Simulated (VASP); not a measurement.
# Ga3CuP (I4mm) in VASP: single point with PBE

Aim: the single point of Ga3CuP with PBE.

Everything below comes from runs of VASP 6.6.1. Logs are shortened: lines on timing, memory, paths and dates and some standing lists are left out, and cuts for length are marked.

**1. The cell of the first run**

Symmetry: I4mm, No. 107, tetragonal system. Conventional cell: a = 3.971 Å, b = 3.971 Å, c = 9.967 Å, α = 90.00°, β = 90.00°, γ = 90.00°. Within 4.0 Å of P (site symmetry 4mm) lie 5 Cu at 3.03 to 3.85 Å and 13 Ga at 3.04 to 3.83 Å and 4 P at 3.97 Å. Cu (site symmetry 4mm) has 5 Ga at 2.28 to 2.41 Å and 4 P at 3.03 Å within 3.1 Å. Ga (site symmetry 2mm) has 6 Ga at 2.39 to 2.81 Å and 2 Cu at 2.41 Å and 4 P at 3.18 to 3.20 Å within 3.2 Å. Within 3.1 Å of Ga (site symmetry 4mm) lie 1 Cu at 2.28 Å and 4 Ga at 2.39 Å and 4 P at 3.04 Å.

**2. Single point, PBE**

The input, POSCAR:

```
Ga3CuP
1.0
    0.0000000000      3.9708500000      0.0000000000
    3.9708500000      0.0000000000      0.0000000000
    1.9854250000      1.9854250000     -4.9833990000
P Cu Ga
1 1 3
Direct
    0.1352000000      0.1352000000      0.7296000000
    0.5218100000      0.5218100000      0.9563800000
    0.8840000000      0.3840000000      0.2320000000
    0.3840000000      0.8840000000      0.2320000000
    0.7509900000      0.7509900000      0.4980200000
```

The input, INCAR.step1:

```
ALGO = Normal
EDIFF = 1E-6
ENCUT = 520
GGA = PE
ISIF = 2
ISMEAR = -1
LASPH = T
LCHARG = T
LMAXMIX = 4
LREAL = F
LWAVE = F
NBANDS = 36
NELM = 60
PREC = Accurate
SIGMA = 0.1
```

The input, KPOINTS.step1:

```
k-points
0
Gamma
  9 9 9
```

The input, INCAR.step2:

```
ALGO = Normal
EDIFF = 1E-6
ENCUT = 520
GGA = PE
ICHARG = 11
ISIF = 2
ISMEAR = -5
LASPH = T
LCHARG = F
LMAXMIX = 4
LORBIT = 11
LREAL = F
LWAVE = F
NBANDS = 36
NEDOS = 1001
NELM = 60
PREC = Accurate
SIGMA = 0.1
```

The input, KPOINTS.step2:

```
k-points
0
Gamma
  14 14 14
```

Potentials or basis: VASP PAW PBE potentials, release 64 (P, Cu, Ga_d).

Launch:

```console
cat potpaw_PBE.64/P/POTCAR potpaw_PBE.64/Cu/POTCAR potpaw_PBE.64/Ga_d/POTCAR > POTCAR
cp INCAR.step1 INCAR
cp KPOINTS.step1 KPOINTS
mpirun -np 1 vasp_std > vasp.out
cp INCAR.step2 INCAR
cp KPOINTS.step2 KPOINTS
mpirun -np 1 vasp_std > vasp.out
```

OUTCAR:

```text
EDIFF = 1E-6
   ENCUT = 520
   GGA = PE
   ICHARG = 11
   ISIF = 2
   ISMEAR = -5
   LASPH = T
   LORBIT = 11
   LREAL = F
   NELM = 60
   PREC = Accurate

 ion  position               nearest neighbor table
   1  0.135  0.135  0.730-
   2  0.522  0.522  0.956-   5 2.28   4 2.41   3 2.41   4 2.41   3 2.41
   3  0.884  0.384  0.232-   5 2.39   5 2.39   2 2.41   2 2.41   4 2.81   4 2.81   4 2.81   4 2.81

   4  0.384  0.884  0.232-   5 2.39   5 2.39   2 2.41   2 2.41   3 2.81   3 2.81   3 2.81   3 2.81

   5  0.751  0.751  0.498-   2 2.28   3 2.39   4 2.39   3 2.39   4 2.39

  LATTYP: Found a body centered tetragonal cell.
 ALAT       =     3.9708500000
 C/A-ratio  =     2.5099910598

  Lattice vectors:

 A1 = (  -1.9854250000,   1.9854250000,   4.9833990000)
 A2 = (   1.9854250000,  -1.9854250000,   4.9833990000)
 A3 = (   1.9854250000,   1.9854250000,  -4.9833990000)

Analysis of symmetry for initial positions (statically):
=====================================================================
 Subroutine PRICEL returns:
 Original cell was already a primitive cell.

 Routine SETGRP: Setting up the symmetry group for a
 body centered tetragonal supercell.

 Subroutine GETGRP returns: Found  8 space group operations
 (whereof  8 operations were pure point group operations)
 out of a pool of 16 trial point group operations.

The static configuration has the point symmetry C_4v.

Analysis of symmetry for dynamics (positions and initial velocities):
=====================================================================
 Subroutine PRICEL returns:
 Original cell was already a primitive cell.

 Routine SETGRP: Setting up the symmetry group for a
 body centered tetragonal supercell.

 Subroutine GETGRP returns: Found  8 space group operations
 (whereof  8 operations were pure point group operations)
 out of a pool of 16 trial point group operations.

The dynamic configuration has the point symmetry C_4v.

 Subroutine INISYM returns: Found  8 space group operations
 (whereof  8 operations are pure point group operations),
 and found     1 'primitive' translations

----------------------------------------------------------------------------------------

                                     Primitive cell

  volume of cell :      78.5765

  direct lattice vectors                    reciprocal lattice vectors
     0.000000000  3.970850000  0.000000000     0.000000000  0.251835249  0.100333126
     3.970850000  0.000000000  0.000000000     0.251835249  0.000000000  0.100333126
     1.985425000  1.985425000 -4.983399000     0.000000000  0.000000000 -0.200666252

  length of vectors
     3.970850000  3.970850000  5.719972942     0.271086202  0.271086202  0.200666252

  position of ions in fractional coordinates (direct lattice)
     0.135200000  0.135200000  0.729600000
     0.521810000  0.521810000  0.956380000
     0.884000000  0.384000000  0.232000000
     0.384000000  0.884000000  0.232000000
     0.750990000  0.750990000  0.498020000

  ion indices of the primitive-cell ions
   primitive index   ion index
                 1           1
                 2           2
                 3           3
                 4           4
                 5           5

----------------------------------------------------------------------------------------

 KPOINTS: k-points

Automatic generation of k-mesh.
 Grid dimensions read from file:
 generate k-points for:   14   14   14

 Generating k-lattice:

  Cartesian coordinates                     Fractional coordinates (reciprocal lattice)
     0.000000000  0.017988232  0.007166652     0.071428571  0.000000000  0.000000000
     0.017988232  0.000000000  0.007166652     0.000000000  0.071428571  0.000000000
     0.000000000  0.000000000 -0.014333304     0.000000000  0.000000000  0.071428571

  Length of vectors
     0.019363300  0.019363300  0.014333304

  Shift w.r.t. Gamma in fractional coordinates (k-lattice)
     0.000000000  0.000000000  0.000000000

 TETIRR: Found   7833 inequivalent tetrahedra from    16464

 Subroutine IBZKPT returns following result:
 ===========================================

 Found    244 irreducible k-points:

 Following reciprocal coordinates:
            Coordinates               Weight
  0.000000  0.000000  0.000000      1.000000
  0.071429  0.000000 -0.000000      8.000000
  0.142857  0.000000  0.000000      8.000000
  0.214286  0.000000  0.000000      8.000000
  0.285714  0.000000 -0.000000      8.000000
  0.357143  0.000000 -0.000000      8.000000
[... 16 lines left out ...]
  0.214286  0.142857  0.000000     16.000000
  0.285714  0.142857  0.000000     16.000000
 [... further k-points ...]
   k-points           NKPTS =    244   k-points in BZ     NKDIM =    244   number of bands    NBANDS=     36
   number of dos      NEDOS =   1001   number of ions     NIONS =      5
   total plane-waves  NPLWV =  43200
   dimension x,y,z NGX =    30 NGY =   30 NGZ =   48
   dimension x,y,z NGXF=    60 NGYF=   60 NGZF=   96
   ions per type =               1   1   3
   NGX,Y,Z   is equivalent  to a cutoff of  12.56, 12.56, 13.95 a.u.
   NGXF,Y,Z  is equivalent  to a cutoff of  25.12, 25.12, 27.90 a.u.
 SYSTEM =  unknown system
   PREC   = accura    normal or accurate (medium, high low for compatibility)
   ISTART =      0    job   : 0-new  1-cont  2-samecut
   ICHARG =     11    charge: 1-file 2-atom 10-const
   ISPIN  =      1    spin polarized calculation?
   LNONCOLLINEAR =      F non collinear calculations
   LSORBIT =      F    spin-orbit coupling
   LASPH  =      T    aspherical Exc in radial PAW
   ENCUT  =  520.0 eV  38.22 Ry    6.18 a.u.   7.38  7.38 10.64*2*pi/ulx,y,z
   NELM   =     60;   NELMIN=  2; NELMDL=  0     # of ELM steps
   EDIFF  = 0.1E-05   stopping-criterion for ELM
   LREAL  =      F    real-space projection
   EDIFFG = 0.1E-04   stopping-criterion for IOM
   NSW    =      0    number of steps for IOM
   IBRION =     -1    ionic relax: 0-MD 1-quasi-New 2-CG
   NFREE  =      0    steps in history (QN), initial steepest desc. (CG)
   ISIF   =      2    stress and relaxation
   ISYM   =      2    0-nonsym 1-usesym 2-fastsym
   POTIM  = 0.5000    time-step for ionic-motion
   TEBEG  =    0.0;   TEEND  =   0.0 temperature during run
   PSTRESS=    0.0 pullay stress
   NELECT =      55.0000    total number of electrons
   NUPDOWN=      -1.0000    fix difference up-down
   EMIN   =  10.00;   EMAX   =-10.00  energy-range for DOS
   EFERMI =   0.00;   METHOD = LEGACY
   ISMEAR =    -5;   SIGMA  =   0.10  broadening in eV -4-tet -1-fermi 0-gaus
   EFERMI_NEDOS =   21; number of points for ismear=-14 and -15
   IALGO  =     38    algorithm
   IMIX   =      4    mixing-type and parameters
     AMIX     =   0.40;   BMIX     =  1.00
     AMIX_MAG =   1.60;   BMIX_MAG =  1.00
  volume/ion in A,a.u.               =      15.72       106.05
  Fermi-wavevector in a.u.,A,eV,Ry     =   1.453555  2.746821 28.746697  2.112823
  Thomas-Fermi vector in A             =   2.570808
   LORBIT       =     11    0 simple, 1 ext, 2 COOP (PROOUT), +10 PAW based schemes
   GGA     = PE    functional components
   LHFCALC =     F    Hartree Fock is set to
   AEXX    =    0.0000 exact exchange contribution
   IVDW    =     0    specifies the selected vdW correction
   LEPSILON=     F    determine dielectric tensor
   LRPA    =     F    only Hartree local field effects (RPA)
 non-spin polarized calculation
 Fermi weights with tetrahedron method with Bloechl corrections
  energy-cutoff  :      520.00
  volume of cell :       78.58
 maximum number of plane-waves:      2154
 NGX is ok and might be reduce to    30

 number of electron      54.9999972 magnetization

 Free energy of the ion-electron system (eV)
  ---------------------------------------------------
  ext. energy  EPLUGINS =         0.00000000
  ---------------------------------------------------
  free energy    TOTEN  =       -15.36102377 eV

  energy without entropy =      -15.36102377  energy(sigma->0) =      -15.36102377

 E-fermi :   6.8808     XC(G=0): -11.5540

 val. band max:        6.9929324391   @ k =   0.4286   0.0000   0.1429
 cond. band min:       6.7592068923   @ k =  -0.0714   0.0000   0.0714
 fundamental gap:     -0.2337255468
 Fermi energy:         6.8808474955

 k-point     1 :       0.0000    0.0000    0.0000
  band No.  band energies     occupation
      1      -8.5770      2.00000
      2      -8.5698      2.00000
      3      -8.5412      2.00000
      4      -8.5412      2.00000
      5      -8.4289      2.00000
      6      -8.3534      2.00000
[... 28 lines left out ...]
     35      15.9825      0.00000
     36      17.0217      0.00000

 k-point     2 :       0.0714    0.0000   -0.0000
  band No.  band energies     occupation
      1      -8.5873      2.00000
      2      -8.5691      2.00000
      3      -8.5365      2.00000
      4      -8.5262      2.00000
      5      -8.4268      2.00000
      6      -8.3495      2.00000
[... 28 lines left out ...]
     35      16.2489      0.00000
     36      16.5262      0.00000

 k-point     3 :       0.1429    0.0000    0.0000
  band No.  band energies     occupation
      1      -8.5995      2.00000
      2      -8.5674      2.00000
      3      -8.5224      2.00000
      4      -8.5024      2.00000
      5      -8.4204      2.00000
      6      -8.3382      2.00000
[... 28 lines left out ...]
     35      15.7018      0.00000
     36      15.7905      0.00000
[... 742 lines left out ...]
 k-point    23 :       0.2143    0.1429    0.0000
  band No.  band energies     occupation
      1      -8.6263      2.00000
      2      -8.5609      2.00000
      3      -8.4933      2.00000
      4      -8.4417      2.00000
      5      -8.4139      2.00000
      6      -8.3122      2.00000
[... 28 lines left out ...]
     35      13.6905      0.00000
     36      14.5486      0.00000

 k-point    24 :       0.2857    0.1429    0.0000
  band No.  band energies     occupation
      1      -8.6223      2.00000
      2      -8.5651      2.00000
      3      -8.4651      2.00000
      4      -8.4537      2.00000
      5      -8.3852      2.00000
      6      -8.3001      2.00000
[... 28 lines left out ...]
     35      13.9020      0.00000
     36      14.6558      0.00000

 [... further k-points ...]

------------------------ aborting loop because EDIFF is reached ----------------------------------------

  FORCE on cell =-STRESS in cart. coord.  units (eV):
  Direction    XX          YY          ZZ          XY          YZ          ZX
  --------------------------------------------------------------------------------------
  -------------------------------------------------------------------------------------
  Total        4.4580766      4.4580766     10.1184338      0.0000000     -0.0000000      0.0000000
  in kB       90.9003348     90.9003348    206.3152125      0.0000000     -0.0000000      0.0000000
  external PRESSURE =     129.3719607 kB  Pullay stress =       0.0000000 kB

 VOLUME and BASIS-vectors are now :
 -----------------------------------------------------------------------------
  energy-cutoff  :      520.00
  volume of cell :       78.58
      direct lattice vectors                 reciprocal lattice vectors
     0.000000000  3.970850000  0.000000000     0.000000000  0.251835249  0.100333126
     3.970850000  0.000000000  0.000000000     0.251835249  0.000000000  0.100333126
     1.985425000  1.985425000 -4.983399000     0.000000000  0.000000000 -0.200666252

 POSITION                                       TOTAL-FORCE (eV/Angst)
 -----------------------------------------------------------------------------------
      1.98542      1.98542     -3.63589         0.000000      0.000000     -0.563713
      3.97085      3.97085     -4.76602         0.000000      0.000000      0.621121
      1.98543      3.97085     -1.15615        -0.000000     -0.000000      1.217445
      3.97085      1.98543     -1.15615        -0.000000     -0.000000      1.217445
      3.97085      3.97085     -2.48183         0.000000      0.000000     -2.492299
 -----------------------------------------------------------------------------------
    total drift:                               -0.000056     -0.000056     -0.001963

  FREE ENERGIE OF THE ION-ELECTRON SYSTEM (eV)
  ---------------------------------------------------
  free  energy   TOTEN  =       -15.3610237657 eV

  energy  without entropy=      -15.3610237657  energy(sigma->0) =      -15.36102377

 total charge

# of ion       s       p       d       tot
------------------------------------------
    1        1.144   1.186   0.000   2.331
    2        0.499   0.395   9.176  10.070
    3        0.985   0.757  10.011  11.753
    4        0.985   0.757  10.011  11.753
    5        0.989   0.876  10.007  11.872
--------------------------------------------------
tot          4.603   3.971  39.205  47.779
```

It took 11 min on 1 thread of Intel Xeon 8481C, shared host; peak memory 0.68 GiB.

Results:

- Valence electrons inside the program's atomic spheres: P 2.33; Cu 10.07; Ga 11.75, 11.87 (each value once)

Levels at points of the mesh, in eV from the Fermi level:
```tsv
k point	band 23	band 24	band 25	band 26	band 27	band 28	band 29	band 30	band 31	band 32
(0.00, 0.00, 0.00)	-3.28	-1.85	-1.38	-1.38	-1.08	-1.08	-0.54	0.15	2.95	5.02
(0.50, 0.00, 0.00)	-3.38	-3.24	-1.11	-0.94	-0.41	-0.02	0.96	2.24	2.75	2.88
(0.50, 0.50, 0.00)	-3.38	-3.31	-3.23	-3.04	-1.69	-0.70	-0.66	-0.08	4.25	6.07
(0.00, 0.00, 0.50)	-3.30	-3.09	-3.09	-0.61	0.12	1.51	1.51	2.03	3.61	4.74
```
